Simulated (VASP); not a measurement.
# Y2ZrF3 (P6/mmm) in VASP: single point with PBE

Aim: the single point of Y2ZrF3 with PBE.

Everything below comes from runs of VASP 6.6.1. Logs are shortened: lines on timing, memory, paths and dates and some standing lists are left out, and cuts for length are marked.

## Step 1: The cell of the first run

The structure is hexagonal, space group P6/mmm (No. 191). The conventional cell has a = 4.912 Å, b = 4.912 Å, c = 5.627 Å, α = 90.00°, β = 90.00°, γ = 120.00°. Within 3.7 Å of Y (site symmetry -6m2) lie 3 Zr at 2.84 Å and 3 Y at 2.84 Å and 6 F at 3.15 Å. Zr (site symmetry 6/mmm) has 6 Y at 2.84 Å and 12 F at 3.73 Å within 3.8 Å. F (site symmetry mmm) has 4 F at 2.46 Å and 4 Y at 3.15 Å within 3.2 Å.

The cell was generated, and may not be a known phase.

## Step 2: Single point, PBE

File INCAR:

```
PREC     = Accurate       # precision mode
ENCUT    = 520            # plane-wave cutoff, eV
EDIFF    = 1E-7           # SCF threshold, eV
ISMEAR   = 0              # smearing method
SIGMA    = 0.1            # smearing width, eV
LREAL    = False          # projectors in reciprocal space
LASPH    = True           # aspherical terms in the spheres
NELM     = 60             # most SCF steps
ALGO     = Normal         # electronic algorithm
ISIF     = 2              # what is computed and relaxed
LWAVE    = False          # write WAVECAR
LCHARG   = False          # write CHGCAR
GGA      = PE             # functional
NBANDS   = 36             # bands
```

File KPOINTS:

```
regular mesh
0
Gamma
  6 6 4
```

File POSCAR:

```
Y2ZrF3
1.0
    4.9119976800      0.0000000000      0.0000000000
   -2.4559988400      4.2539147800      0.0000000000
    0.0000000000      0.0000000000      5.6268390100
Y Zr F
2 1 3
Direct
    0.3333333300      0.6666666700      0.0000000000
    0.6666666700      0.3333333300      0.0000000000
    0.0000000000      0.0000000000      0.0000000000
    0.5000000000      0.0000000000      0.5000000000
    0.0000000000      0.5000000000      0.5000000000
    0.5000000000      0.5000000000      0.5000000000
```

Potentials or basis: VASP PAW PBE potentials, release 64 (Y_sv, Zr_sv, F).

On the command line:

```console
$ cat potpaw_PBE.64/Y_sv/POTCAR potpaw_PBE.64/Zr_sv/POTCAR potpaw_PBE.64/F/POTCAR > POTCAR
$ mpirun -np 1 vasp_std > vasp.out
```

OUTCAR:

```text
PREC = Accurate
   ENCUT = 520
   EDIFF = 1E-7
   ISMEAR = 0
   LREAL = False
   LASPH = True
   NELM = 60
   ISIF = 2
   GGA = PE

 ion  position               nearest neighbor table
   1  0.333  0.667  0.000-   3 2.84   2 2.84   2 2.84   3 2.84   3 2.84   2 2.84
   2  0.667  0.333  0.000-   3 2.84   1 2.84   1 2.84   3 2.84   3 2.84   1 2.84
   3  0.000  0.000  0.000-   1 2.84   2 2.84   2 2.84   1 2.84   2 2.84   1 2.84
   4  0.500  0.000  0.500-
   5  0.000  0.500  0.500-
   6  0.500  0.500  0.500-

  LATTYP: Found a hexagonal cell.
 ALAT       =     4.9119976800
 C/A-ratio  =     1.1455296555

  Lattice vectors:

 A1 = (   4.9119976800,   0.0000000000,   0.0000000000)
 A2 = (  -2.4559988400,   4.2539147800,   0.0000000000)
 A3 = (   0.0000000000,   0.0000000000,   5.6268390100)

Analysis of symmetry for initial positions (statically):
=====================================================================
 Subroutine PRICEL returns:
 Original cell was already a primitive cell.

 Routine SETGRP: Setting up the symmetry group for a
 hexagonal supercell.

 Subroutine GETGRP returns: Found 24 space group operations
 (whereof 24 operations were pure point group operations)
 out of a pool of 24 trial point group operations.

The static configuration has the point symmetry D_6h.

Analysis of symmetry for dynamics (positions and initial velocities):
=====================================================================
 Subroutine PRICEL returns:
 Original cell was already a primitive cell.

 Routine SETGRP: Setting up the symmetry group for a
 hexagonal supercell.

 Subroutine GETGRP returns: Found 24 space group operations
 (whereof 24 operations were pure point group operations)
 out of a pool of 24 trial point group operations.

The dynamic configuration has the point symmetry D_6h.

 Subroutine INISYM returns: Found 24 space group operations
 (whereof 24 operations are pure point group operations),
 and found     1 'primitive' translations

----------------------------------------------------------------------------------------

                                     Primitive cell

[... 91 lines left out ...]
   LASPH  =      T    aspherical Exc in radial PAW
   ENCUT  =  520.0 eV  38.22 Ry    6.18 a.u.   9.13  9.13 10.46*2*pi/ulx,y,z
   NELM   =     60;   NELMIN=  2; NELMDL= -5     # of ELM steps
   EDIFF  = 0.1E-06   stopping-criterion for ELM
   LREAL  =      F    real-space projection
   EDIFFG = 0.1E-05   stopping-criterion for IOM
   NSW    =      0    number of steps for IOM
   IBRION =     -1    ionic relax: 0-MD 1-quasi-New 2-CG
   NFREE  =      0    steps in history (QN), initial steepest desc. (CG)
   ISIF   =      2    stress and relaxation
   ISYM   =      2    0-nonsym 1-usesym 2-fastsym
   POTIM  = 0.5000    time-step for ionic-motion
   TEBEG  =    0.0;   TEEND  =   0.0 temperature during run
   PSTRESS=    0.0 pullay stress
   NELECT =      55.0000    total number of electrons
   NUPDOWN=      -1.0000    fix difference up-down
   EMIN   =  10.00;   EMAX   =-10.00  energy-range for DOS
   EFERMI =   0.00;   METHOD = LEGACY
   ISMEAR =     0;   SIGMA  =   0.10  broadening in eV -4-tet -1-fermi 0-gaus
   EFERMI_NEDOS =   21; number of points for ismear=-14 and -15
   IALGO  =     38    algorithm
   IMIX   =      4    mixing-type and parameters
     AMIX     =   0.40;   BMIX     =  1.00
     AMIX_MAG =   1.60;   BMIX_MAG =  1.00
  volume/ion in A,a.u.               =      19.60       132.24
  Fermi-wavevector in a.u.,A,eV,Ry     =   1.270843  2.401545 21.973981  1.615042
  Thomas-Fermi vector in A             =   2.403808
   LORBIT       =      0    0 simple, 1 ext, 2 COOP (PROOUT), +10 PAW based schemes
   GGA     = PE    functional components
   LHFCALC =     F    Hartree Fock is set to
   AEXX    =    0.0000 exact exchange contribution
   IVDW    =     0    specifies the selected vdW correction
   LEPSILON=     F    determine dielectric tensor
   LRPA    =     F    only Hartree local field effects (RPA)
 non-spin polarized calculation
 Gauss-broadening in eV      SIGMA  =   0.10
  energy-cutoff  :      520.00
  volume of cell :      117.57
 maximum number of plane-waves:      3194
 NGX is ok and might be reduce to    40

 number of electron      54.9999998 magnetization

 Free energy of the ion-electron system (eV)
  ---------------------------------------------------
  ext. energy  EPLUGINS =         0.00000000
  ---------------------------------------------------
  free energy    TOTEN  =       -27.33726374 eV

  energy without entropy =      -27.28146516  energy(sigma->0) =      -27.30936445

 E-fermi :   2.4295     XC(G=0):  -9.4603

 val. band max:        2.4150417585   @ k =   0.3333   0.1667   0.0000
 cond. band min:       2.4304873611   @ k =   0.0000   0.0000   0.5000
 fundamental gap:      0.0154456027
 Fermi energy:         2.4295186187

 k-point     1 :       0.0000    0.0000    0.0000
  band No.  band energies     occupation
      1     -46.3097      2.00000
      2     -40.0927      2.00000
      3     -39.6493      2.00000
      4     -24.6031      2.00000
      5     -24.5464      2.00000
      6     -24.5464      2.00000
[... 808 lines left out ...]
     35       6.8421      0.00000
     36       6.8421      0.00000

------------------------ aborting loop because EDIFF is reached ----------------------------------------

  FORCE on cell =-STRESS in cart. coord.  units (eV):
  Direction    XX          YY          ZZ          XY          YZ          ZX
  --------------------------------------------------------------------------------------
  -------------------------------------------------------------------------------------
  Total       20.8983816     20.8983817    -27.4887615      0.0000000      0.0000000      0.0000000
  in kB      284.7815241    284.7815249   -374.5884033      0.0000000      0.0000000      0.0000000
  external PRESSURE =      64.9915486 kB  Pullay stress =       0.0000000 kB

 VOLUME and BASIS-vectors are now :
 -----------------------------------------------------------------------------
  energy-cutoff  :      520.00
  volume of cell :      117.57
      direct lattice vectors                 reciprocal lattice vectors
     4.911997680  0.000000000  0.000000000     0.203583158  0.117538791  0.000000000
    -2.455998840  4.253914780  0.000000000     0.000000000  0.235077582  0.000000000
     0.000000000  0.000000000  5.626839010     0.000000000  0.000000000  0.177719675

 POSITION                                       TOTAL-FORCE (eV/Angst)
 -----------------------------------------------------------------------------------
     -0.00000      2.83594      0.00000         0.000000      0.000000      0.000000
      2.45600      1.41797      0.00000        -0.000000      0.000000     -0.000000
      0.00000      0.00000      0.00000        -0.000000      0.000000     -0.000000
      2.45600      0.00000      2.81342        -0.000000      0.000000     -0.000000
     -1.22800      2.12696      2.81342        -0.000000      0.000000     -0.000000
      1.22800      2.12696      2.81342        -0.000000      0.000000     -0.000000
 -----------------------------------------------------------------------------------
    total drift:                               -0.000000      0.000000      0.000000

  FREE ENERGIE OF THE ION-ELECTRON SYSTEM (eV)
  ---------------------------------------------------
  free  energy   TOTEN  =       -27.3372637392 eV

  energy  without entropy=      -27.2814651562  energy(sigma->0) =      -27.30936445
```

stdout:

```text
POSCAR found type information on POSCAR Y ZrF
 POSCAR found :  3 types and       6 ions
 scaLAPACK will be used
 LDA part: xc-table for (Slater+PW92), standard interpolation
 POSCAR, INCAR and KPOINTS ok, starting setup
 FFT: planning ... GRIDC
 FFT: planning ... GRID_SOFT
 FFT: planning ... GRID
 WAVECAR not read
 entering main loop
```

Wall time 1.8 min (1 thread of Intel Xeon Platinum 8375C at 2.90GHz (Ice Lake), shared host); peak memory 0.3 GiB.

Results:

```yaml
Free_energy: -27.3373 eV
Pressure: 6.5 GPa
Band_gap_on_the_k_mesh: zero (an odd number of electrons rules out a gap without spin polarisation)
```

Caveat: the stress differs along the axes, from -37 to 28 GPa; an odd number of electrons without spin polarisation forces a metal; a magnetic or distorted state may lie lower.
